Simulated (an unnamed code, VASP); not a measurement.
**ZrH in VASP and in the unnamed code**

```
CELL_PARAMETERS angstrom
3.25357 0.00000 0.00000
0.00000 3.25357 0.00000
0.00000 0.00000 4.96444
ATOMIC_POSITIONS crystal
Zr 0.00000 0.50000 0.00000
Zr 0.50000 0.00000 0.50000
H 0.00000 0.00000 0.75000
H 0.00000 0.00000 0.25000
```

Change from the starting cell: volume scaled by 1.01.

Alike in both runs: task single point; functional PBEsol; k mesh 9 × 9 × 6; occupations fermi-dirac, width 0.02 eV; no spin polarisation.

|  | VASP | unnamed code |
| --- | --- | --- |
| version | VASP 6.6.1 | unnamed code |
| potentials or method | VASP PAW PBE potentials, release 64 (Zr_sv, H), cutoff 520 eV | all-electron LAPW, scalar-relativistic |

The unnamed code gave:

```
pressure (GPa)                                                : -3.7
traceless stress, the component that is largest in VASP (GPa) : 0.96
```

What did VASP give for the same quantities?

Pressure (GPa): -3.7; traceless stress, the component that is largest in VASP (GPa): 0.95.

VASP's potentials were made for PBE, not for PBEsol. The unnamed code ran all-electron here, and VASP with PAW potentials.

Time and hardware:

- unnamed code: 50 s of wall time on 1 thread of an Intel Xeon Platinum 8259CL (Skylake/Cascade Lake), started by `dft run input.yaml --threads 1 --pin off --max-ram 4096MiB --backend cpu --events-out ev --progress --plain --runs-dir out`.

Each time is that of a single run on a shared host, so it is rough. A run may also have computed things that aren't shown. The unnamed code was a development build.
